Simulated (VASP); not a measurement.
# Cs2Hg2F5 (a cell with a defect) in VASP: a series of runs

Cs2Hg2F5 (a cell with a defect) is run at these levels: PBE; tasks: single point.

Program: VASP 6.6.1. These are calculated values, not measurements. Logs are shortened: lines on timing, memory, paths and dates and some standing lists are left out, and cuts for length are marked.

### 1 The cell of the first run

The cell holds a defect, 9 atoms: a = 4.613 Å, b = 4.613 Å, c = 9.225 Å, α = 90.00°, β = 90.00°, γ = 90.00°.

### 2 Single point, PBE

File INCAR:

```
SYSTEM = Cs2Hg2F5
PREC = Accurate ; ENCUT = 520
EDIFF = 1E-6 ; ISMEAR = -1
SIGMA = 0.1 ; LREAL = .FALSE.
LASPH = .TRUE. ; NELM = 120
ALGO = Normal ; ISIF = 2
LWAVE = .FALSE. ; LCHARG = .FALSE.
GGA = PE ; NBANDS = 48
GGA_COMPAT = .FALSE.
```

File KPOINTS:

```
Automatic mesh
0
G
  3 3 2
  0 0 0
```

File POSCAR:

```
Cs2Hg2F5
1.0
    4.6127240000      0.0000000000      0.0000000000
    0.0000000000      4.6127240000      0.0000000000
    0.0000000000      0.0000000000      9.2254480000
Cs Hg F
2 2 5
Direct
    0.0004834454     -0.0159246467      0.0104057819
    0.0004645845      0.0353075536      0.4829856501
    0.5004914666      0.5326314776      0.2536974898
    0.5004910331      0.4063423261      0.7478470422
    0.0004905995      0.5291981484      0.2702598291
    0.5004892987      0.0338290346      0.2533527911
    0.5004747737      0.5574337420      0.0006233844
    0.0004897323      0.3679303162      0.7588236365
    0.5004812774      0.8029693517      0.5965274532
```

Potentials or basis: VASP PAW PBE potentials, release 64 (Cs_sv, Hg, F).

Run with:

```console
cat potpaw_PBE.64/Cs_sv/POTCAR potpaw_PBE.64/Hg/POTCAR potpaw_PBE.64/F/POTCAR > POTCAR
mpirun -np 1 vasp_std > vasp.out
```

OUTCAR:

```text
SYSTEM = Cs2Hg2F5
   PREC = Accurate
   ENCUT = 520
   EDIFF = 1E-6
   ISMEAR = -1
   LREAL = .FALSE.
   LASPH = .TRUE.
   NELM = 120
   ISIF = 2
   GGA = PE

 ion  position               nearest neighbor table
   1  0.000  0.984  0.010-
   2  0.000  0.035  0.483-
   3  0.500  0.533  0.254-   6 2.30   5 2.31   5 2.31   6 2.31   7 2.34
   4  0.500  0.406  0.748-   9 2.30   8 2.32   8 2.32   7 2.43
   5  0.000  0.529  0.270-   3 2.31   3 2.31
   6  0.500  0.034  0.253-   3 2.30   3 2.31
   7  0.500  0.557  0.001-   3 2.34   4 2.43
   8  0.000  0.368  0.759-   4 2.32   4 2.32
   9  0.500  0.803  0.597-   4 2.30

  LATTYP: Found a simple tetragonal cell.
 ALAT       =     4.6127240000
 C/A-ratio  =     2.0000000000

  Lattice vectors:

 A1 = (   4.6127240000,   0.0000000000,   0.0000000000)
 A2 = (   0.0000000000,   4.6127240000,   0.0000000000)
 A3 = (   0.0000000000,   0.0000000000,   9.2254480000)

Analysis of symmetry for initial positions (statically):
=====================================================================
 Subroutine PRICEL returns:
 Original cell was already a primitive cell.

 Routine SETGRP: Setting up the symmetry group for a
 simple tetragonal supercell.

 Subroutine GETGRP returns: Found  1 space group operations
 (whereof  1 operations were pure point group operations)
 out of a pool of 16 trial point group operations.

The static configuration has the point symmetry C_1 .

Analysis of symmetry for dynamics (positions and initial velocities):
=====================================================================
 Subroutine PRICEL returns:
 Original cell was already a primitive cell.

 Routine SETGRP: Setting up the symmetry group for a
 simple tetragonal supercell.

 Subroutine GETGRP returns: Found  1 space group operations
 (whereof  1 operations were pure point group operations)
 out of a pool of 16 trial point group operations.

The dynamic configuration has the point symmetry C_1 .

 Subroutine INISYM returns: Found  1 space group operations
 (whereof  1 operations are pure point group operations),
 and found     1 'primitive' translations

----------------------------------------------------------------------------------------

                                     Primitive cell

  volume of cell :     196.2919

  direct lattice vectors                    reciprocal lattice vectors
     4.612724000  0.000000000  0.000000000     0.216791640  0.000000000  0.000000000
     0.000000000  4.612724000  0.000000000     0.000000000  0.216791640  0.000000000
     0.000000000  0.000000000  9.225448000     0.000000000  0.000000000  0.108395820

  length of vectors
     4.612724000  4.612724000  9.225448000     0.216791640  0.216791640  0.108395820

  position of ions in fractional coordinates (direct lattice)
     0.000483445  0.984075353  0.010405782
     0.000464585  0.035307554  0.482985650
     0.500491467  0.532631478  0.253697490
     0.500491033  0.406342326  0.747847042
     0.000490599  0.529198148  0.270259829
     0.500489299  0.033829035  0.253352791
     0.500474774  0.557433742  0.000623384
     0.000489732  0.367930316  0.758823636
     0.500481277  0.802969352  0.596527453

  ion indices of the primitive-cell ions
   primitive index   ion index
                 1           1
                 2           2
                 3           3
                 4           4
                 5           5
                 6           6
                 7           7
                 8           8
                 9           9

----------------------------------------------------------------------------------------

 KPOINTS: Automatic mesh

Automatic generation of k-mesh.
 Grid dimensions read from file:
 generate k-points for:    3    3    2

 Generating k-lattice:

  Cartesian coordinates                     Fractional coordinates (reciprocal lattice)
     0.072263880  0.000000000  0.000000000     0.333333333  0.000000000  0.000000000
     0.000000000  0.072263880  0.000000000     0.000000000  0.333333333  0.000000000
     0.000000000  0.000000000  0.054197910     0.000000000  0.000000000  0.500000000

  Length of vectors
     0.072263880  0.072263880  0.054197910

  Shift w.r.t. Gamma in fractional coordinates (k-lattice)
     0.000000000  0.000000000  0.000000000

 Subroutine IBZKPT returns following result:
 ===========================================

 Found     10 irreducible k-points:

 Following reciprocal coordinates:
            Coordinates               Weight
  0.000000  0.000000  0.000000      1.000000
  0.333333  0.000000  0.000000      2.000000
  0.000000  0.333333  0.000000      2.000000
  0.333333  0.333333  0.000000      2.000000
 -0.333333  0.333333  0.000000      2.000000
  0.000000  0.000000  0.500000      1.000000
  0.333333  0.000000  0.500000      2.000000
  0.000000  0.333333  0.500000      2.000000
  0.333333  0.333333  0.500000      2.000000
 -0.333333  0.333333  0.500000      2.000000
   k-points           NKPTS =     10   k-points in BZ     NKDIM =     10   number of bands    NBANDS=     48
   number of dos      NEDOS =    301   number of ions     NIONS =      9
   total plane-waves  NPLWV =  90720
   dimension x,y,z NGX =    36 NGY =   36 NGZ =   70
   dimension x,y,z NGXF=    72 NGYF=   72 NGZF=  140
   ions per type =               2   2   5
   NGX,Y,Z   is equivalent  to a cutoff of  12.97, 12.97, 12.61 a.u.
   NGXF,Y,Z  is equivalent  to a cutoff of  25.95, 25.95, 25.23 a.u.
 SYSTEM =  Cs2Hg2F5
   PREC   = accura    normal or accurate (medium, high low for compatibility)
   ISTART =      0    job   : 0-new  1-cont  2-samecut
   ICHARG =      2    charge: 1-file 2-atom 10-const
   ISPIN  =      1    spin polarized calculation?
   LNONCOLLINEAR =      F non collinear calculations
   LSORBIT =      F    spin-orbit coupling
   LASPH  =      T    aspherical Exc in radial PAW
   ENCUT  =  520.0 eV  38.22 Ry    6.18 a.u.   8.58  8.58 17.15*2*pi/ulx,y,z
   NELM   =    120;   NELMIN=  2; NELMDL= -5     # of ELM steps
   EDIFF  = 0.1E-05   stopping-criterion for ELM
   LREAL  =      F    real-space projection
   EDIFFG = 0.1E-04   stopping-criterion for IOM
   NSW    =      0    number of steps for IOM
   IBRION =     -1    ionic relax: 0-MD 1-quasi-New 2-CG
   NFREE  =      0    steps in history (QN), initial steepest desc. (CG)
   ISIF   =      2    stress and relaxation
   ISYM   =      2    0-nonsym 1-usesym 2-fastsym
   POTIM  = 0.5000    time-step for ionic-motion
   TEBEG  =    0.0;   TEEND  =   0.0 temperature during run
   PSTRESS=    0.0 pullay stress
   NELECT =      77.0000    total number of electrons
   NUPDOWN=      -1.0000    fix difference up-down
   EMIN   =  10.00;   EMAX   =-10.00  energy-range for DOS
   EFERMI =   0.00;   METHOD = LEGACY
   ISMEAR =    -1;   SIGMA  =   0.10  broadening in eV -4-tet -1-fermi 0-gaus
   EFERMI_NEDOS =   21; number of points for ismear=-14 and -15
   IALGO  =     38    algorithm
   IMIX   =      4    mixing-type and parameters
     AMIX     =   0.40;   BMIX     =  1.00
     AMIX_MAG =   1.60;   BMIX_MAG =  1.00
  volume/ion in A,a.u.               =      21.81       147.18
  Fermi-wavevector in a.u.,A,eV,Ry     =   1.198407  2.264661 19.540400  1.436179
  Thomas-Fermi vector in A             =   2.334297
   LORBIT       =      0    0 simple, 1 ext, 2 COOP (PROOUT), +10 PAW based schemes
   GGA     = PE    functional components
   LHFCALC =     F    Hartree Fock is set to
   AEXX    =    0.0000 exact exchange contribution
   IVDW    =     0    specifies the selected vdW correction
   LEPSILON=     F    determine dielectric tensor
   LRPA    =     F    only Hartree local field effects (RPA)
 non-spin polarized calculation
  energy-cutoff  :      520.00
  volume of cell :      196.29
 maximum number of plane-waves:      5314
 NGX is ok and might be reduce to    36
   NGX = 17   NGY = 17   NGZ = 35

 number of electron      77.0000033 magnetization

 Free energy of the ion-electron system (eV)
  ---------------------------------------------------
  ext. energy  EPLUGINS =         0.00000000
  ---------------------------------------------------
  free energy    TOTEN  =       -27.47583784 eV

  energy without entropy =      -27.44092958  energy(sigma->0) =      -27.45838371

 E-fermi :   1.1089     XC(G=0):  -8.8573

 val. band max:        0.8636527418   @ k =   0.0000   0.0000   0.0000
 cond. band min:       1.1381999273   @ k =   0.3333   0.0000   0.0000
 fundamental gap:      0.2745471855
 Fermi energy:         1.1089242278

 k-point     1 :       0.0000    0.0000    0.0000
  band No.  band energies     occupation
      1     -22.2149      2.00000
      2     -22.0220      2.00000
      3     -22.0144      2.00000
      4     -21.3475      2.00000
      5     -21.0206      2.00000
      6     -19.8368      2.00000
[... 40 lines left out ...]
     47       7.8152      0.00000
     48       8.5251      0.00000

 k-point     2 :       0.3333    0.0000    0.0000
  band No.  band energies     occupation
      1     -22.1356      2.00000
      2     -22.0375      2.00000
      3     -21.9684      2.00000
      4     -21.3275      2.00000
      5     -20.9665      2.00000
      6     -19.8608      2.00000
[... 40 lines left out ...]
     47       7.5948      0.00000
     48       8.0005      0.00000

 k-point     3 :       0.0000    0.3333    0.0000
  band No.  band energies     occupation
      1     -22.1595      2.00000
      2     -22.0181      2.00000
      3     -22.0036      2.00000
      4     -21.3345      2.00000
      5     -21.0171      2.00000
      6     -19.8519      2.00000
[... 40 lines left out ...]
     47       7.9506      0.00000
     48       8.0324      0.00000

 k-point     4 :       0.3333    0.3333    0.0000
  band No.  band energies     occupation
      1     -22.0992      2.00000
      2     -22.0087      2.00000
      3     -21.9638      2.00000
      4     -21.3233      2.00000
      5     -20.9629      2.00000
      6     -19.8585      2.00000
[... 40 lines left out ...]
     47       7.5621      0.00000
     48       8.2969      0.00000

 k-point     5 :      -0.3333    0.3333    0.0000
  band No.  band energies     occupation
      1     -22.0992      2.00000
      2     -22.0087      2.00000
      3     -21.9638      2.00000
      4     -21.3233      2.00000
      5     -20.9629      2.00000
      6     -19.8585      2.00000
[... 40 lines left out ...]
     47       7.5620      0.00000
     48       8.2969      0.00000

 k-point     6 :       0.0000    0.0000    0.5000
  band No.  band energies     occupation
      1     -22.2136      2.00000
      2     -22.0221      2.00000
      3     -22.0165      2.00000
      4     -21.3475      2.00000
      5     -21.0206      2.00000
      6     -19.8363      2.00000
[... 40 lines left out ...]
     47       7.7887      0.00000
     48       8.1234      0.00000

 k-point     7 :       0.3333    0.0000    0.5000
  band No.  band energies     occupation
      1     -22.1347      2.00000
      2     -22.0377      2.00000
      3     -21.9695      2.00000
      4     -21.3275      2.00000
      5     -20.9665      2.00000
      6     -19.8606      2.00000
[... 40 lines left out ...]
     47       7.5408      0.00000
     48       7.9646      0.00000

 k-point     8 :       0.0000    0.3333    0.5000
  band No.  band energies     occupation
      1     -22.1591      2.00000
      2     -22.0134      2.00000
      3     -22.0090      2.00000
      4     -21.3346      2.00000
      5     -21.0172      2.00000
      6     -19.8518      2.00000
[... 40 lines left out ...]
     47       7.9078      0.00000
     48       7.9417      0.00000

 k-point     9 :       0.3333    0.3333    0.5000
  band No.  band energies     occupation
      1     -22.0988      2.00000
      2     -22.0084      2.00000
      3     -21.9641      2.00000
      4     -21.3232      2.00000
      5     -20.9629      2.00000
      6     -19.8587      2.00000
[... 40 lines left out ...]
     47       7.7513      0.00000
     48       7.8624      0.00000

 k-point    10 :      -0.3333    0.3333    0.5000
  band No.  band energies     occupation
      1     -22.0988      2.00000
      2     -22.0084      2.00000
      3     -21.9641      2.00000
      4     -21.3232      2.00000
      5     -20.9629      2.00000
      6     -19.8587      2.00000
[... 40 lines left out ...]
     47       7.7513      0.00000
     48       7.8623      0.00000

------------------------ aborting loop because EDIFF is reached ----------------------------------------

  FORCE on cell =-STRESS in cart. coord.  units (eV):
  Direction    XX          YY          ZZ          XY          YZ          ZX
  --------------------------------------------------------------------------------------
  -------------------------------------------------------------------------------------
  Total        4.5662784      3.2119736      3.9275662      0.0001727     -1.0269201     -0.0001428
  in kB       37.2709591     26.2168283     32.0576509      0.0014094     -8.3819452     -0.0011659
  external PRESSURE =      31.8484794 kB  Pullay stress =       0.0000000 kB

 VOLUME and BASIS-vectors are now :
 -----------------------------------------------------------------------------
  energy-cutoff  :      520.00
  volume of cell :      196.29
      direct lattice vectors                 reciprocal lattice vectors
     4.612724000  0.000000000  0.000000000     0.216791640  0.000000000  0.000000000
     0.000000000  4.612724000  0.000000000     0.000000000  0.216791640  0.000000000
     0.000000000  0.000000000  9.225448000     0.000000000  0.000000000  0.108395820

 POSITION                                       TOTAL-FORCE (eV/Angst)
 -----------------------------------------------------------------------------------
      0.00223      4.53927      0.09600         0.000086     -0.002167      0.022735
      0.00214      0.16286      4.45576         0.000423      0.020111     -0.031189
      2.30863      2.45688      2.34047        -0.000005     -0.014901      0.045508
      2.30863      1.87434      6.89922         0.000001     -0.032570      0.015989
      0.00226      2.44104      2.49327        -0.000008     -0.007746      0.010581
      2.30862      0.15604      2.33729        -0.000259      0.010082      0.004793
      2.30855      2.57129      0.00575         0.000015     -0.003149     -0.036357
      0.00226      1.69716      7.00049        -0.000049     -0.002032     -0.002415
      2.30858      3.70388      5.50323        -0.000203      0.032371     -0.029647
 -----------------------------------------------------------------------------------
    total drift:                               -0.000865     -0.000931      0.001617

  FREE ENERGIE OF THE ION-ELECTRON SYSTEM (eV)
  ---------------------------------------------------
  free  energy   TOTEN  =       -27.4758378364 eV

  energy  without entropy=      -27.4409295849  energy(sigma->0) =      -27.45838371
```

Run time: 1.8 min. Hardware: 1 thread of Intel Xeon 8481C, shared host; peak memory 0.32 GiB.

What came out:

```
Free energy            : -27.4758 eV
Pressure               : 3.2 GPa
Largest force          : 0.048 eV/Å
Band gap on the k mesh : zero (an odd number of electrons rules out a gap without spin polarisation)
```

Forces in eV/Å, atoms in the order of the input:
```
Cs   0.000 -0.002  0.023
Cs   0.000  0.020 -0.031
Hg   0.000 -0.015  0.046
Hg   0.000 -0.033  0.016
F    0.000 -0.008  0.011
F    0.000  0.010  0.005
F    0.000 -0.003 -0.036
F    0.000 -0.002 -0.002
F    0.000  0.032 -0.030
```

Stress tensor (GPa, compression positive):
```
 3.73  0.00  0.00
 0.00  2.62 -0.84
 0.00 -0.84  3.21
```

Caveat: the k points lie up to 0.45 Å⁻¹ apart, too coarse for converged energies and pressures of a metal; spin-orbit coupling is left out, which moves the levels of the heavy elements; an odd number of electrons without spin polarisation forces a metal; a magnetic or distorted state may lie lower.

### 3 Single point, PBE

File INCAR:

```
PREC = Accurate
ENCUT = 520
EDIFF = 1E-6
ISMEAR = -1
SIGMA = 0.1
LREAL = F
LASPH = T
NELM = 120
ALGO = Normal
ISIF = 2
LWAVE = F
LCHARG = F
GGA = PE
NBANDS = 48
GGA_COMPAT = F
```

File KPOINTS:

```
regular mesh
0
Gamma
  3 3 2
```

File POSCAR:

```
Cs2Hg2F5
1.0
    4.6127240000      0.0000000000      0.0000000000
    0.0000000000      4.6127240000      0.0000000000
    0.0000000000      0.0000000000      9.2254480000
Cs Hg F
2 2 5
Direct
    0.0004023653     -0.0129706438      0.0040524861
    0.0004103866      0.0116688100      0.4878320272
    0.5003733152      0.5163762237      0.2526984055
    0.5003772175      0.4404109155      0.7418348681
    0.0003733152      0.5153772478      0.2781750003
    0.5003887074      0.0176893306      0.2619254913
    0.5003730984      0.5435278590     -0.0025001496
    0.0003730984      0.4157153127      0.7510383236
    0.5004012813      0.9262398964      0.6620310472
```

Potentials or basis: VASP PAW PBE potentials, release 64 (Cs_sv, Hg, F).

Run with:

```console
cat potpaw_PBE.64/Cs_sv/POTCAR potpaw_PBE.64/Hg/POTCAR potpaw_PBE.64/F/POTCAR > POTCAR
mpirun -np 1 vasp_std > vasp.out
```

Wall time 1.7 min (1 thread of Intel Xeon 8481C, shared host); peak memory 0.32 GiB.

It converged, with:

```
Free energy            : -27.6334 eV
Pressure               : 3.0 GPa
Largest force          : 0.201 eV/Å
Band gap on the k mesh : zero (an odd number of electrons rules out a gap without spin polarisation)
```

Forces on the atoms (eV/Å):
```
Cs   0.000 -0.011 -0.040
Cs   0.000 -0.064 -0.005
Hg   0.000 -0.027 -0.002
Hg   0.000  0.010 -0.037
F    0.000 -0.023  0.008
F    0.000 -0.023 -0.001
F    0.000 -0.047 -0.035
F    0.000  0.043 -0.032
F    0.000  0.142  0.143
```

Stress tensor (GPa, compression positive):
```
 4.06  0.00  0.00
 0.00  2.94 -0.15
 0.00 -0.15  2.06
```

Levels at points of the mesh, in eV from the Fermi level:
| k point | band 36 | band 37 | band 38 | band 39 | band 40 | band 41 |
| --- | --- | --- | --- | --- | --- | --- |
| (0.00, 0.00, 0.00) | -3.59 | -3.54 | -3.36 | -1.92 | -0.37 | 2.97 |
| (0.00, 0.00, 0.50) | -3.58 | -3.54 | -3.47 | -1.30 | -1.16 | 3.97 |

Caveat: the k points lie up to 0.45 Å⁻¹ apart, too coarse for converged energies and pressures of a metal; spin-orbit coupling is left out, which moves the levels of the heavy elements; an odd number of electrons without spin polarisation forces a metal; a magnetic or distorted state may lie lower.

The gap in the log of VASP goes by the Fermi energy; the results here count the filled bands.